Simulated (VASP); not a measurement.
Input of a VASP 6.6.1 run:

Contents of INCAR:

```
SYSTEM = TaN
PREC = Accurate
ENCUT = 700
EDIFF = 1E-6
ISMEAR = 1
SIGMA = 0.1
LREAL = Auto
LASPH = .True.
NELM = 120
ALGO = Normal
ISIF = 2
LWAVE = .False.
LCHARG = .False.
GGA = PS
NBANDS = 86
GGA_COMPAT = .False.
```

Contents of KPOINTS:

```
regular mesh
0
Gamma
  4 4 4
  0 0 0
```

Contents of POSCAR:

```
TaN
1.0
    0.0000000000      4.4157308772      4.4157308772
    4.4157308772      0.0000000000      4.4157308772
    4.4157308772      4.4157308772      0.0000000000
Ta N
8 8
Direct
    0.2500000000      0.2500000000      0.2500000000
    0.2500000000      0.2500000000      0.7500000000
    0.2500000000      0.7500000000      0.2500000000
    0.2500000000      0.7500000000      0.7500000000
    0.7500000000      0.2500000000      0.2500000000
    0.7500000000      0.2500000000      0.7500000000
    0.7500000000      0.7500000000      0.2500000000
    0.7500000000      0.7500000000      0.7500000000
    0.0000000000      0.0000000000      0.0000000000
    0.0000000000      0.0000000000      0.5000000000
    0.0000000000      0.5000000000      0.0000000000
    0.0000000000      0.5000000000      0.5000000000
    0.5000000000      0.0000000000      0.0000000000
    0.5000000000      0.0000000000      0.5000000000
    0.5000000000      0.5000000000      0.0000000000
    0.5000000000      0.5000000000      0.5000000000
```

Potentials or basis: VASP PAW PBE potentials, release 64 (Ta_sv_GW, N).

The run is started by

```sh
$ cat potpaw_PBE.64/Ta_sv_GW/POTCAR potpaw_PBE.64/N/POTCAR > POTCAR
$ mpirun -np 1 vasp_std > vasp.out
```

(1) Estimate the band gap on the k mesh.

(2) Predict the pressure.

Results:

(1) zero (bands 72 and 73 overlap by 1.06 eV).

(2) -9.1 GPa.

Caveat: the cell stands under tension; the PAW data sets were made with another functional, which shifts forces and pressure a little; spin-orbit coupling is left out, which moves the levels of the heavy elements.

Time and hardware: the PBEsol single point behind this (16 atoms in its input) took 17 min of wall time on one MPI rank of AMD EPYC 7R43 (Zen 3). The host was shared with other jobs, which can slow a run.
